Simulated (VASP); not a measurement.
# FePtRh (P4/nmm) in VASP: a series of runs

The runs below take FePtRh through relaxation of cell and atoms, with LDA.

Everything below comes from runs of VASP 6.6.1. Logs are shortened: lines on timing, memory, paths and dates and some standing lists are left out, and cuts for length are marked.

## 1. The cell of the first run

Symmetry: P4/nmm, No. 129, tetragonal system. Conventional cell: a = 3.436 Å, b = 3.436 Å, c = 5.939 Å, α = 90.00°, β = 90.00°, γ = 90.00°. Within 3.0 Å of Pt (site symmetry -4m2) lie 4 Rh at 2.27 Å and 4 Pt at 2.43 Å and 4 Fe at 2.73 Å. Rh (site symmetry 4mm) has 4 Pt at 2.27 Å and 5 Fe at 2.33 to 2.51 Å within 3.0 Å. Fe (site symmetry 4mm) has 5 Rh at 2.33 to 2.51 Å and 4 Pt at 2.73 Å and 4 Fe at 2.96 Å within 3.1 Å.

## 2. Relaxation of cell and atoms, LDA

File INCAR:

```
SYSTEM = FePtRh
  PREC = Accurate
  ENCUT = 600
  EDIFF = 1E-7
  ISMEAR = 0
  SIGMA = 0.0112
  LREAL = .False.
  LASPH = .True.
  NELM = 60
  ALGO = Normal
  ISIF = 3
  LWAVE = .False.
  LCHARG = .False.
  IBRION = 2
  NSW = 60
  EDIFFG = -0.01
```

File KPOINTS:

```
regular mesh
0
Gamma
  5 5 3
  0 0 0
```

File POSCAR:

```
FePtRh
1.0
    3.4362580000      0.0000000000      0.0000000000
    0.0000000000      3.4362580000      0.0000000000
    0.0000000000      0.0000000000      5.9385090000
Pt Rh Fe
2 2 2
Direct
    0.0000000000      0.0000000000      0.0000000000
    0.5000000000      0.5000000000      0.0000000000
    0.0000000000      0.5000000000      0.7500000000
    0.5000000000      0.0000000000      0.2500000000
    0.0000000000      0.5000000000      0.3570000000
    0.5000000000      0.0000000000      0.6430000000
```

Potentials or basis: VASP PAW LDA potentials, release 64 (Pt, Rh_pv, Fe).

On the command line:

```sh
> cat potpaw_LDA.64/Pt/POTCAR potpaw_LDA.64/Rh_pv/POTCAR potpaw_LDA.64/Fe/POTCAR > POTCAR
> mpirun -np 1 vasp_std > vasp.out
```

OUTCAR:

```text
SYSTEM = FePtRh
   PREC = Accurate
   ENCUT = 600
   EDIFF = 1E-7
   ISMEAR = 0
   LREAL = .False.
   LASPH = .True.
   NELM = 60
   ISIF = 3
   IBRION = 2
   NSW = 60
   EDIFFG = -0.01

 ion  position               nearest neighbor table
   1  0.000  0.000  0.000-   3 2.27   4 2.27   3 2.27   4 2.27   2 2.43   2 2.43   2 2.43   2 2.43
                             5 2.73   6 2.73   6 2.73   5 2.73
   2  0.500  0.500  0.000-   3 2.27   4 2.27   4 2.27   3 2.27   1 2.43   1 2.43   1 2.43   1 2.43
                             5 2.73   6 2.73   5 2.73   6 2.73
   3  0.000  0.500  0.750-   1 2.27   2 2.27   1 2.27   2 2.27   5 2.33   6 2.51   6 2.51   6 2.51
                             6 2.51
   4  0.500  0.000  0.250-   1 2.27   2 2.27   2 2.27   1 2.27   6 2.33   5 2.51   5 2.51   5 2.51
                             5 2.51
   5  0.000  0.500  0.357-   3 2.33   4 2.51   4 2.51   4 2.51   4 2.51   1 2.73   2 2.73   2 2.73
                             1 2.73   6 2.96   6 2.96   6 2.96   6 2.96
   6  0.500  0.000  0.643-   4 2.33   3 2.51   3 2.51   3 2.51   3 2.51   1 2.73   1 2.73   2 2.73
                             2 2.73   5 2.96   5 2.96   5 2.96   5 2.96

  LATTYP: Found a simple tetragonal cell.
 ALAT       =     3.4362580000
 C/A-ratio  =     1.7281906655

  Lattice vectors:

 A1 = (   3.4362580000,   0.0000000000,   0.0000000000)
 A2 = (   0.0000000000,   3.4362580000,   0.0000000000)
 A3 = (   0.0000000000,   0.0000000000,   5.9385090000)

Analysis of symmetry for initial positions (statically):
=====================================================================
 Subroutine PRICEL returns:
 Original cell was already a primitive cell.

 Routine SETGRP: Setting up the symmetry group for a
 simple tetragonal supercell.

 Subroutine GETGRP returns: Found 16 space group operations
 (whereof  8 operations were pure point group operations)
 out of a pool of 16 trial point group operations.

The static configuration has the point symmetry D_2d.
 The point group associated with its full space group is D_4h.

Analysis of symmetry for dynamics (positions and initial velocities):
=====================================================================
 Subroutine PRICEL returns:
 Original cell was already a primitive cell.

 Routine SETGRP: Setting up the symmetry group for a
 simple tetragonal supercell.

 Subroutine GETGRP returns: Found 16 space group operations
 (whereof  8 operations were pure point group operations)
 out of a pool of 16 trial point group operations.

The dynamic configuration has the point symmetry D_2d.
 The point group associated with its full space group is D_4h.

 Subroutine INISYM returns: Found 16 space group operations
 (whereof  8 operations are pure point group operations),
 and found     1 'primitive' translations

----------------------------------------------------------------------------------------

                                     Primitive cell

  volume of cell :      70.1211

  direct lattice vectors                    reciprocal lattice vectors
     3.436258000  0.000000000  0.000000000     0.291014237  0.000000000  0.000000000
     0.000000000  3.436258000  0.000000000     0.000000000  0.291014237  0.000000000
     0.000000000  0.000000000  5.938509000     0.000000000  0.000000000  0.168392437

  length of vectors
     3.436258000  3.436258000  5.938509000     0.291014237  0.291014237  0.168392437

  position of ions in fractional coordinates (direct lattice)
     0.000000000  0.000000000  0.000000000
     0.500000000  0.500000000  0.000000000
     0.000000000  0.500000000  0.750000000
     0.500000000  0.000000000  0.250000000
     0.000000000  0.500000000  0.357000000
     0.500000000  0.000000000  0.643000000

  ion indices of the primitive-cell ions
   primitive index   ion index
                 1           1
                 2           2
                 3           3
                 4           4
                 5           5
                 6           6

----------------------------------------------------------------------------------------

 KPOINTS: regular mesh

Automatic generation of k-mesh.
 Grid dimensions read from file:
 generate k-points for:    5    5    3

 Generating k-lattice:

  Cartesian coordinates                     Fractional coordinates (reciprocal lattice)
     0.058202847  0.000000000  0.000000000     0.200000000  0.000000000  0.000000000
     0.000000000  0.058202847  0.000000000     0.000000000  0.200000000  0.000000000
     0.000000000  0.000000000  0.056130812     0.000000000  0.000000000  0.333333333

  Length of vectors
     0.058202847  0.058202847  0.056130812

  Shift w.r.t. Gamma in fractional coordinates (k-lattice)
     0.000000000  0.000000000  0.000000000

 Subroutine IBZKPT returns following result:
 ===========================================

 Found     12 irreducible k-points:

 Following reciprocal coordinates:
            Coordinates               Weight
  0.000000  0.000000  0.000000      1.000000
  0.200000  0.000000  0.000000      4.000000
  0.400000  0.000000  0.000000      4.000000
  0.200000  0.200000  0.000000      4.000000
  0.400000  0.200000  0.000000      8.000000
  0.400000  0.400000  0.000000      4.000000
  0.000000  0.000000  0.333333      2.000000
  0.200000  0.000000  0.333333      8.000000
  0.400000  0.000000  0.333333      8.000000
  0.200000  0.200000  0.333333      8.000000
  0.400000  0.200000  0.333333     16.000000
  0.400000  0.400000  0.333333      8.000000
   k-points           NKPTS =     12   k-points in BZ     NKDIM =     12   number of bands    NBANDS=     39
   number of dos      NEDOS =    301   number of ions     NIONS =      6
   total plane-waves  NPLWV =  37632
   dimension x,y,z NGX =    28 NGY =   28 NGZ =   48
   dimension x,y,z NGXF=    56 NGYF=   56 NGZF=   96
   ions per type =               2   2   2
   NGX,Y,Z   is equivalent  to a cutoff of  13.55, 13.55, 13.44 a.u.
   NGXF,Y,Z  is equivalent  to a cutoff of  27.09, 27.09, 26.87 a.u.
 SYSTEM =  FePtRh
   PREC   = accura    normal or accurate (medium, high low for compatibility)
   ISTART =      0    job   : 0-new  1-cont  2-samecut
   ICHARG =      2    charge: 1-file 2-atom 10-const
   ISPIN  =      1    spin polarized calculation?
   LNONCOLLINEAR =      F non collinear calculations
   LSORBIT =      F    spin-orbit coupling
   LASPH  =      T    aspherical Exc in radial PAW
   ENCUT  =  600.0 eV  44.10 Ry    6.64 a.u.   6.86  6.86 11.86*2*pi/ulx,y,z
   NELM   =     60;   NELMIN=  2; NELMDL= -5     # of ELM steps
   EDIFF  = 0.1E-06   stopping-criterion for ELM
   LREAL  =      F    real-space projection
   EDIFFG = -.1E-01   stopping-criterion for IOM
   NSW    =     60    number of steps for IOM
   IBRION =      2    ionic relax: 0-MD 1-quasi-New 2-CG
   NFREE  =      1    steps in history (QN), initial steepest desc. (CG)
   ISIF   =      3    stress and relaxation
   ISYM   =      2    0-nonsym 1-usesym 2-fastsym
   POTIM  = 0.5000    time-step for ionic-motion
   TEBEG  =    0.0;   TEEND  =   0.0 temperature during run
   PSTRESS=    0.0 pullay stress
   NELECT =      66.0000    total number of electrons
   NUPDOWN=      -1.0000    fix difference up-down
   EMIN   =  10.00;   EMAX   =-10.00  energy-range for DOS
   EFERMI =   0.00;   METHOD = LEGACY
   ISMEAR =     0;   SIGMA  =   0.01  broadening in eV -4-tet -1-fermi 0-gaus
   EFERMI_NEDOS =   21; number of points for ismear=-14 and -15
   IALGO  =     38    algorithm
   IMIX   =      4    mixing-type and parameters
     AMIX     =   0.40;   BMIX     =  1.00
     AMIX_MAG =   1.60;   BMIX_MAG =  1.00
  volume/ion in A,a.u.               =      11.69        78.87
  Fermi-wavevector in a.u.,A,eV,Ry     =   1.604377  3.031833 35.021755  2.574026
  Thomas-Fermi vector in A             =   2.700892
   LORBIT       =      0    0 simple, 1 ext, 2 COOP (PROOUT), +10 PAW based schemes
   GGA     = CA    functional components
   LHFCALC =     F    Hartree Fock is set to
   AEXX    =    0.0000 exact exchange contribution
   IVDW    =     0    specifies the selected vdW correction
   LEPSILON=     F    determine dielectric tensor
   LRPA    =     F    only Hartree local field effects (RPA)
 conjugate gradient relaxation of ions
 non-spin polarized calculation
 Gauss-broadening in eV      SIGMA  =   0.01
  energy-cutoff  :      600.00
  volume of cell :       70.12
 maximum number of plane-waves:      2360
 NGX is ok and might be reduce to    28
   NGX = 13   NGY = 13   NGZ = 23

--------------------------------------- Ionic step        1  -------------------------------------------

 number of electron      66.0000003 magnetization

 Free energy of the ion-electron system (eV)
  ---------------------------------------------------
  ext. energy  EPLUGINS =         0.00000000
  ---------------------------------------------------
  free energy    TOTEN  =       -40.59292208 eV

  energy without entropy =      -40.59154479  energy(sigma->0) =      -40.59223343

------------------------ aborting loop because EDIFF is reached ----------------------------------------

  FORCE on cell =-STRESS in cart. coord.  units (eV):
  Direction    XX          YY          ZZ          XY          YZ          ZX
  --------------------------------------------------------------------------------------
  -------------------------------------------------------------------------------------
  Total       45.0059422     45.0059422     44.7298052      0.0000000      0.0000000     -0.0000000
  in kB     1028.3276020   1028.3276020   1022.0182289      0.0000000      0.0000000     -0.0000000
  external PRESSURE =    1026.2244777 kB  Pullay stress =       0.0000000 kB
[... 1090 lines left out ...]
     38       3.8238      0.00000
     39       4.3819      0.00000

------------------------ aborting loop EDIFF was not reached (unconverged)  ----------------------------

  FORCE on cell =-STRESS in cart. coord.  units (eV):
  Direction    XX          YY          ZZ          XY          YZ          ZX
  --------------------------------------------------------------------------------------
  -------------------------------------------------------------------------------------
  Total      -29.2275302    -29.2275302    -28.4766057      0.0000000      0.0000000      0.0000000
  in kB     -334.6424747   -334.6424747   -326.0447163      0.0000000      0.0000000      0.0000000
  external PRESSURE =    -331.7765552 kB  Pullay stress =       0.0000000 kB

 VOLUME and BASIS-vectors are now :
 -----------------------------------------------------------------------------
  energy-cutoff  :      600.00
  volume of cell :      139.93
      direct lattice vectors                 reciprocal lattice vectors
     4.328058549  0.000000000 -0.000000000     0.231050479  0.000000000 -0.000000000
     0.000000000  4.328058549  0.000000000     0.000000000  0.231050479  0.000000000
     0.000000000  0.000000000  7.470254239     0.000000000  0.000000000  0.133864253
[... 526 lines left out ...]
     38      10.9012      0.00000
     39      11.5206      0.00000

[... ionic steps 4 to 26 ...]

--------------------------------------- Ionic step       27  -------------------------------------------

 number of electron      65.9999995 magnetization

------------------------ aborting loop because EDIFF is reached ----------------------------------------

  FORCE on cell =-STRESS in cart. coord.  units (eV):
  Direction    XX          YY          ZZ          XY          YZ          ZX
  --------------------------------------------------------------------------------------
  -------------------------------------------------------------------------------------
  Total       -0.0245031     -0.0245031      0.0434493      0.0000000     -0.0000000     -0.0000000
  in kB       -0.4865799     -0.4865799      0.8628104      0.0000000     -0.0000000     -0.0000000
  external PRESSURE =      -0.0367831 kB  Pullay stress =       0.0000000 kB
[... 65 lines left out ...]
  energy  without entropy=      -48.9259251215  energy(sigma->0) =      -48.92612960

--------------------------------------- Ionic step       29  -------------------------------------------

 number of electron      65.9999995 magnetization

 Free energy of the ion-electron system (eV)
  ---------------------------------------------------
  ext. energy  EPLUGINS =         0.00000000
  ---------------------------------------------------
  free energy    TOTEN  =       -48.92634081 eV

  energy without entropy =      -48.92593470  energy(sigma->0) =      -48.92613776

 E-fermi :  10.0250     XC(G=0): -13.7433

 val. band max:       10.0065316733   @ k =   0.2000   0.2000   0.0000
 cond. band min:      10.0251106755   @ k =   0.2000   0.0000   0.0000
 fundamental gap:      0.0185790022
 Fermi energy:        10.0250332673

 k-point     1 :       0.0000    0.0000    0.0000
  band No.  band energies     occupation
      1     -36.6378      2.00000
      2     -36.6063      2.00000
      3     -36.2572      2.00000
      4     -36.2572      2.00000
      5     -36.2319      2.00000
      6     -36.2319      2.00000
[... 526 lines left out ...]
  FREE ENERGIE OF THE ION-ELECTRON SYSTEM (eV)
  ---------------------------------------------------
  free  energy   TOTEN  =       -48.9263408143 eV

  energy  without entropy=      -48.9259346979  energy(sigma->0) =      -48.92613776

 reached required accuracy - stopping structural energy minimisation
```

It took 32 min on 1 thread of Intel Xeon 8259CL, shared host; peak memory 0.21 GiB.

What came out:

* Free energy: -48.9263 eV
* Relaxed volume: 13.44 Å³/atom
* Relaxed cell: a = 3.670 Å, b = 3.670 Å, c = 5.990 Å, α = 90.00°, β = 90.00°, γ = 90.00°
* Space group after relaxing (to 0.1 Å): P4/nmm (No. 129)
* Pressure after relaxing: 0.1 GPa
* Largest force after relaxing: 0.005 eV/Å
* Band gap on the k mesh: zero (bands 33 and 34 overlap by 0.87 eV)

Forces on the atoms (eV/Å):
```
Pt   0.000  0.000  0.000
Pt   0.000  0.000  0.000
Rh   0.000  0.000 -0.005
Rh   0.000  0.000  0.005
Fe   0.000  0.000 -0.004
Fe   0.000  0.000  0.004
```

Final structure:
```xyz
6
Lattice="3.6696 0.0000 0.0000 0.0000 3.6696 0.0000 0.0000 0.0000 5.9904" Properties=species:S:1:pos:R:3 pbc="T T T"
Pt    0.0000    0.0000    0.0000
Pt    1.8348    1.8348    0.0000
Rh    0.0000    1.8348    3.9765
Rh    1.8348    0.0000    2.0139
Fe    0.0000    1.8348    1.7664
Fe    1.8348    0.0000    4.2240
```

Caveat: the k points lie up to 0.35 Å⁻¹ apart in the final cell, too coarse for converged energies and pressures of a metal; the volume moved by over 15 % at a fixed basis, so the end points are rough; spin-orbit coupling is left out, which moves the levels of the heavy elements; the run has no spin polarisation. Spin polarisation is off, so any magnetic state and its effect on volume and gap are missing.

(Continued in part 2 of 2.)
